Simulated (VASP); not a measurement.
# CuO (rocksalt type) (Fm-3m) in VASP: notebook, part 2 of 2

VASP 6.6.1. The steps go on from the part before.

## Step 5: Single point, PBE (volume scaled by 1.05)

Input file INCAR:

```
SYSTEM = CuO
ALGO = Normal
EDIFF = 1E-6
ENCUT = 520
GGA = PE
ISIF = 2
ISMEAR = -1
LASPH = .True.
LCHARG = .False.
LREAL = .False.
LWAVE = .False.
NBANDS = 16
NELM = 60
PREC = Accurate
SIGMA = 0.08
```

Input file KPOINTS:

```
k-points
0
Gamma
  16 16 16
  0 0 0
```

Input file POSCAR:

```
CuO
1.0
    0.0000000000      2.1573368487      2.1573368487
    2.1573368487      0.0000000000      2.1573368487
    2.1573368487      2.1573368487      0.0000000000
Cu O
1 1
Direct
    0.0000000000      0.0000000000      0.0000000000
    0.5000000000      0.5000000000      0.5000000000
```

Potentials or basis: VASP PAW PBE potentials, release 64 (Cu, O).

On the command line:

```sh
$ cat potpaw_PBE.64/Cu/POTCAR potpaw_PBE.64/O/POTCAR > POTCAR
$ mpirun -np 1 vasp_std > vasp.out
```

OUTCAR:

```text
SYSTEM = CuO
   EDIFF = 1E-6
   ENCUT = 520
   GGA = PE
   ISIF = 2
   ISMEAR = -1
   LASPH = .True.
   LREAL = .False.
   NELM = 60
   PREC = Accurate

 ion  position               nearest neighbor table
   1  0.000  0.000  0.000-   2 2.16   2 2.16   2 2.16   2 2.16   2 2.16   2 2.16
   2  0.500  0.500  0.500-   1 2.16   1 2.16   1 2.16   1 2.16   1 2.16   1 2.16

  LATTYP: Found a face centered cubic cell.
 ALAT       =     4.3146736974

  Lattice vectors:

 A1 = (   0.0000000000,   2.1573368487,   2.1573368487)
 A2 = (   2.1573368487,   0.0000000000,   2.1573368487)
 A3 = (   2.1573368487,   2.1573368487,   0.0000000000)

Analysis of symmetry for initial positions (statically):
=====================================================================
 Subroutine PRICEL returns:
 Original cell was already a primitive cell.

 Routine SETGRP: Setting up the symmetry group for a
 face centered cubic supercell.

 Subroutine GETGRP returns: Found 48 space group operations
 (whereof 48 operations were pure point group operations)
 out of a pool of 48 trial point group operations.

The static configuration has the point symmetry O_h .

Analysis of symmetry for dynamics (positions and initial velocities):
=====================================================================
 Subroutine PRICEL returns:
 Original cell was already a primitive cell.

 Routine SETGRP: Setting up the symmetry group for a
 face centered cubic supercell.

 Subroutine GETGRP returns: Found 48 space group operations
 (whereof 48 operations were pure point group operations)
 out of a pool of 48 trial point group operations.

The dynamic configuration has the point symmetry O_h .

 Subroutine INISYM returns: Found 48 space group operations
 (whereof 48 operations are pure point group operations),
 and found     1 'primitive' translations

----------------------------------------------------------------------------------------

                                     Primitive cell

  volume of cell :      20.0809

  direct lattice vectors                    reciprocal lattice vectors
     0.000000000  2.157336849  2.157336849    -0.231767237  0.231767237  0.231767237
     2.157336849  0.000000000  2.157336849     0.231767237 -0.231767237  0.231767237
     2.157336849  2.157336849  0.000000000     0.231767237  0.231767237 -0.231767237

  length of vectors
     3.050935030  3.050935030  3.050935030     0.401432629  0.401432629  0.401432629

  position of ions in fractional coordinates (direct lattice)
     0.000000000  0.000000000  0.000000000
     0.500000000  0.500000000  0.500000000

  ion indices of the primitive-cell ions
   primitive index   ion index
                 1           1
                 2           2

----------------------------------------------------------------------------------------

 KPOINTS: k-points

Automatic generation of k-mesh.
 Grid dimensions read from file:
 generate k-points for:   16   16   16

 Generating k-lattice:

  Cartesian coordinates                     Fractional coordinates (reciprocal lattice)
    -0.014485452  0.014485452  0.014485452     0.062500000  0.000000000  0.000000000
     0.014485452 -0.014485452  0.014485452     0.000000000  0.062500000  0.000000000
     0.014485452  0.014485452 -0.014485452     0.000000000  0.000000000  0.062500000

  Length of vectors
     0.025089539  0.025089539  0.025089539

  Shift w.r.t. Gamma in fractional coordinates (k-lattice)
     0.000000000  0.000000000  0.000000000

 Subroutine IBZKPT returns following result:
 ===========================================

 Found    145 irreducible k-points:

 Following reciprocal coordinates:
            Coordinates               Weight
  0.000000  0.000000  0.000000      1.000000
  0.062500  0.000000  0.000000      8.000000
  0.125000  0.000000  0.000000      8.000000
  0.187500  0.000000  0.000000      8.000000
  0.250000  0.000000  0.000000      8.000000
  0.312500  0.000000  0.000000      8.000000
[... 16 lines left out ...]
 -0.125000  0.062500  0.000000     24.000000
 -0.062500  0.062500  0.000000     12.000000
 [... further k-points ...]
   k-points           NKPTS =    145   k-points in BZ     NKDIM =    145   number of bands    NBANDS=     16
   number of dos      NEDOS =    301   number of ions     NIONS =      2
   total plane-waves  NPLWV =  13824
   dimension x,y,z NGX =    24 NGY =   24 NGZ =   24
   dimension x,y,z NGXF=    48 NGYF=   48 NGZF=   48
   ions per type =               1   1
   NGX,Y,Z   is equivalent  to a cutoff of  13.08, 13.08, 13.08 a.u.
   NGXF,Y,Z  is equivalent  to a cutoff of  26.16, 26.16, 26.16 a.u.
 SYSTEM =  CuO
   PREC   = accura    normal or accurate (medium, high low for compatibility)
   ISTART =      0    job   : 0-new  1-cont  2-samecut
   ICHARG =      2    charge: 1-file 2-atom 10-const
   ISPIN  =      1    spin polarized calculation?
   LNONCOLLINEAR =      F non collinear calculations
   LSORBIT =      F    spin-orbit coupling
   LASPH  =      T    aspherical Exc in radial PAW
   ENCUT  =  520.0 eV  38.22 Ry    6.18 a.u.   5.67  5.67  5.67*2*pi/ulx,y,z
   NELM   =     60;   NELMIN=  2; NELMDL= -5     # of ELM steps
   EDIFF  = 0.1E-05   stopping-criterion for ELM
   LREAL  =      F    real-space projection
   EDIFFG = 0.1E-04   stopping-criterion for IOM
   NSW    =      0    number of steps for IOM
   IBRION =     -1    ionic relax: 0-MD 1-quasi-New 2-CG
   NFREE  =      0    steps in history (QN), initial steepest desc. (CG)
   ISIF   =      2    stress and relaxation
   ISYM   =      2    0-nonsym 1-usesym 2-fastsym
   POTIM  = 0.5000    time-step for ionic-motion
   TEBEG  =    0.0;   TEEND  =   0.0 temperature during run
   PSTRESS=    0.0 pullay stress
   NELECT =      17.0000    total number of electrons
   NUPDOWN=      -1.0000    fix difference up-down
   EMIN   =  10.00;   EMAX   =-10.00  energy-range for DOS
   EFERMI =   0.00;   METHOD = LEGACY
   ISMEAR =    -1;   SIGMA  =   0.08  broadening in eV -4-tet -1-fermi 0-gaus
   EFERMI_NEDOS =   21; number of points for ismear=-14 and -15
   IALGO  =     38    algorithm
   IMIX   =      4    mixing-type and parameters
     AMIX     =   0.40;   BMIX     =  1.00
     AMIX_MAG =   1.60;   BMIX_MAG =  1.00
  volume/ion in A,a.u.               =      10.04        67.76
  Fermi-wavevector in a.u.,A,eV,Ry     =   1.548685  2.926591 32.632569  2.398426
  Thomas-Fermi vector in A             =   2.653600
   LORBIT       =      0    0 simple, 1 ext, 2 COOP (PROOUT), +10 PAW based schemes
   GGA     = PE    functional components
   LHFCALC =     F    Hartree Fock is set to
   AEXX    =    0.0000 exact exchange contribution
   IVDW    =     0    specifies the selected vdW correction
   LEPSILON=     F    determine dielectric tensor
   LRPA    =     F    only Hartree local field effects (RPA)
 non-spin polarized calculation
  energy-cutoff  :      520.00
  volume of cell :       20.08
 maximum number of plane-waves:       560
   NGX = 11   NGY = 11   NGZ = 11

 number of electron      17.0000006 magnetization

 Free energy of the ion-electron system (eV)
  ---------------------------------------------------
  ext. energy  EPLUGINS =         0.00000000
  ---------------------------------------------------
  free energy    TOTEN  =        -9.52896709 eV

  energy without entropy =       -9.49617672  energy(sigma->0) =       -9.51257191

 E-fermi :   5.4355     XC(G=0): -12.0934

 val. band max:        5.4329794710   @ k =   0.3750   0.2500   0.1250
 cond. band min:       5.4496153442   @ k =   0.5000   0.1875   0.0000
 fundamental gap:      0.0166358732
 Fermi energy:         5.4355320490

 k-point     1 :       0.0000    0.0000    0.0000
  band No.  band energies     occupation
      1     -13.6103      2.00000
      2       3.1569      2.00000
      3       3.1569      2.00000
      4       3.1569      2.00000
      5       3.2974      2.00000
      6       3.2974      2.00000
[... 8 lines left out ...]
     15      25.8432      0.00000
     16      25.8432      0.00000

 k-point     2 :       0.0625    0.0000    0.0000
  band No.  band energies     occupation
      1     -13.5729      2.00000
      2       2.7411      2.00000
      3       2.8254      2.00000
      4       2.8254      2.00000
      5       3.2036      2.00000
      6       3.2036      2.00000
[... 8 lines left out ...]
     15      25.7158      0.00000
     16      25.7158      0.00000
[... 387 lines left out ...]
      5       3.2426      2.00000
      6       3.3672      2.00000
[... 8 lines left out ...]
     15      25.2743      0.00000
     16      26.9080      0.00000

 k-point    24 :      -0.0625    0.0625    0.0000
  band No.  band energies     occupation
      1     -13.5120      2.00000
      2       2.2239      2.00000
      3       2.4501      2.00000
      4       2.7100      2.00000
      5       3.1893      2.00000
      6       3.3080      2.00000
[... 8 lines left out ...]
     15      25.0183      0.00000
     16      26.4726      0.00000

 [... further k-points ...]
[... 5 lines left out ...]
  --------------------------------------------------------------------------------------
  -------------------------------------------------------------------------------------
  Total       -0.9483303     -0.9483303     -0.9483303      0.0000000     -0.0000000      0.0000000
  in kB      -75.6634861    -75.6634861    -75.6634861      0.0000000     -0.0000000      0.0000000
  external PRESSURE =     -75.6634861 kB  Pullay stress =       0.0000000 kB

 VOLUME and BASIS-vectors are now :
 -----------------------------------------------------------------------------
  energy-cutoff  :      520.00
  volume of cell :       20.08
      direct lattice vectors                 reciprocal lattice vectors
     0.000000000  2.157336849  2.157336849    -0.231767237  0.231767237  0.231767237
     2.157336849  0.000000000  2.157336849     0.231767237 -0.231767237  0.231767237
     2.157336849  2.157336849  0.000000000     0.231767237  0.231767237 -0.231767237

 POSITION                                       TOTAL-FORCE (eV/Angst)
 -----------------------------------------------------------------------------------
      0.00000      0.00000      0.00000         0.000000      0.000000     -0.000000
      2.15734      2.15734      2.15734         0.000000      0.000000      0.000000
 -----------------------------------------------------------------------------------
    total drift:                                0.000000     -0.000000     -0.000000

  FREE ENERGIE OF THE ION-ELECTRON SYSTEM (eV)
  ---------------------------------------------------
  free  energy   TOTEN  =        -9.5289670929 eV

  energy  without entropy=       -9.4961767214  energy(sigma->0) =       -9.51257191
```

OSZICAR:

```text
N       E                     dE             d eps       ncg     rms          rms(c)
DAV:   1     0.870082078963E+02    0.87008E+02   -0.83122E+03  5080   0.161E+03
DAV:   2    -0.748473576373E+01   -0.94493E+02   -0.84123E+02  4976   0.277E+02
DAV:   3    -0.122646238673E+02   -0.47799E+01   -0.45591E+01  5816   0.633E+01
DAV:   4    -0.123142445695E+02   -0.49621E-01   -0.49598E-01  5368   0.630E+00
DAV:   5    -0.123149854015E+02   -0.74083E-03   -0.74082E-03  6096   0.804E-01    0.111E+01
DAV:   6    -0.112351211320E+02    0.10799E+01   -0.13905E+01  5720   0.102E+02    0.968E+00
DAV:   7    -0.955902606618E+01    0.16761E+01   -0.42595E+00  5920   0.815E+01    0.163E+00
DAV:   8    -0.954683054409E+01    0.12196E-01   -0.26806E-01  6680   0.594E+00    0.942E-01
DAV:   9    -0.952976218919E+01    0.17068E-01   -0.18538E-02  7512   0.431E+00    0.279E-01
DAV:  10    -0.952890404149E+01    0.85815E-03   -0.42650E-03  7152   0.188E+00    0.798E-02
DAV:  11    -0.952898187700E+01   -0.77836E-04   -0.79880E-04  7080   0.471E-01    0.406E-02
DAV:  12    -0.952897185110E+01    0.10026E-04   -0.11959E-04  6888   0.141E-01    0.164E-02
DAV:  13    -0.952896714765E+01    0.47034E-05   -0.13368E-05  6392   0.107E-01    0.194E-03
DAV:  14    -0.952896709294E+01    0.54706E-07   -0.25188E-07  2880   0.111E-02
   1 F= -.95289671E+01 E0= -.95125719E+01  d E =-.327904E-01
```

stdout:

```text
POSCAR found type information on POSCAR CuO
 POSCAR found :  2 types and       2 ions
 scaLAPACK will be used
 LDA part: xc-table for (Slater+PW92), standard interpolation
 POSCAR, INCAR and KPOINTS ok, starting setup
 FFT: planning ... GRIDC
 FFT: planning ... GRID_SOFT
 FFT: planning ... GRID
 WAVECAR not read
 entering main loop
```

It took 63 s on 1 thread of Intel Xeon 8259CL, shared host; peak memory 0.17 GiB.

Results:

| Item | Value |
| --- | --- |
| Free energy | -9.5290 eV |
| Pressure | -7.6 GPa |

Levels at points of the mesh, in eV from the Fermi level:
```csv
k point,band 6,band 7,band 8,band 9,band 10,band 11,band 12,band 13
"(0.00, 0.00, 0.00)",-2.14,-2.14,-2.05,-2.05,1.20,18.02,18.34,18.34
"(0.50, 0.00, 0.00)",-1.73,-1.33,0.68,0.68,5.68,9.13,13.48,13.48
"(0.50, 0.50, 0.00)",-1.79,-1.56,-1.56,-1.44,5.39,10.28,11.94,15.62
```

Caveat: an odd number of electrons without spin polarisation forces a metal; a magnetic or distorted state may lie lower; semilocal functionals often make such compounds metallic where correlation or magnetic order opens a gap, which also shifts bond lengths.

## Step 6: The runs side by side

```tsv
cell	smearing	gap on the mesh (eV)	pressure (GPa)
a = 2.976 Å, angles 60.0°, 2 atoms	methfessel-paxton 0.05 eV	none	4.9
a = 3.002 Å, angles 60.0°, 2 atoms	fermi-dirac 0.08 eV	none	0.2
a = 3.027 Å, angles 60.0°, 2 atoms	fermi-dirac 0.08 eV	none	-3.9
a = 3.051 Å, angles 60.0°, 2 atoms	fermi-dirac 0.08 eV	none	-7.6
```

Alike in all rows: task single point; level PBE; potentials or basis VASP PAW PBE potentials, release 64 (Cu, O); no spin polarisation; k mesh 16 × 16 × 16; cutoff (eV) 520.

Caveats: an odd number of electrons without spin polarisation forces a metal; a magnetic or distorted state may lie lower; semilocal functionals often make such compounds metallic where correlation or magnetic order opens a gap, which also shifts bond lengths.

Total energies depend on the potentials used, so only differences within one code and one set of settings carry meaning.
